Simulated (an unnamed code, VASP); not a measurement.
**One calculation of SiC, two programs**

```
Si C
1.0
     1.53760   -2.66320    0.00000
     0.00000    0.00000   -5.04817
     9.84062    4.26112    0.00000
Si C
8 8
Direct
  0.16667 0.99540 0.83333
  0.96667 0.99540 0.08333
  0.36667 0.99540 0.33333
  0.76667 0.99540 0.58333
  0.63333 0.49540 0.91667
  0.43333 0.49540 0.16667
  0.83333 0.49540 0.41667
  0.23333 0.49540 0.66667
  0.16667 0.61960 0.83333
  0.96667 0.61960 0.08333
  0.36667 0.61960 0.33333
  0.76667 0.61960 0.58333
  0.63333 0.11960 0.91667
  0.43333 0.11960 0.16667
  0.83333 0.11960 0.41667
  0.23333 0.11960 0.66667
```

Alike in both runs: task single point; functional r2SCAN; k mesh 7 × 5 × 2; occupations gaussian, width 0.05 eV; no spin polarisation.

|  | VASP | unnamed code |
| --- | --- | --- |
| version | VASP 6.6.1 | unnamed code |
| potentials or method | VASP PAW PBE potentials, release 64 (Si, C) | scalar-relativistic, plane waves, PAW |
| plane-wave cutoff (eV) | 520 | 500 |
| valence electrons in the cell | 64 | 64 |

```csv
,VASP,unnamed code,unnamed code less VASP
gap on the k mesh at the Fermi level (eV),1.17,1.18,+0.008
least direct gap on the mesh (eV),2.06,2.07,+0.010
pressure (GPa),-1.7,-1.5,+0.17
"traceless stress, the component that is largest in VASP (GPa)",10.83,10.82,-0.008
rms of the force components (eV/Å),0.441,0.439,-0.0019
```

VASP's potentials were made for PBE, not for r2SCAN. Atom by atom the forces differ by 0.005 eV/Å (rms over components). With one functional, cell and mesh, what is left measures potentials, basis and numerics.

Cost of the runs:

|  | VASP | unnamed code |
| --- | --- | --- |
| wall time | not given | 17 s |
| run on | 1 core | 2 threads |
| processor | Intel Xeon 8259CL | Arm Neoverse V2 |
| launch command | `mpirun -np 1 vasp_std > vasp.out` | `dft run input.yaml --threads 2 --pin off --max-ram 5120MiB --backend cpu --events-out ev --progress --plain --runs-dir out` |

Each time is that of a single run on a host shared with other jobs, which can slow it. A run may also have computed things that aren't shown. The unnamed code was a development build.
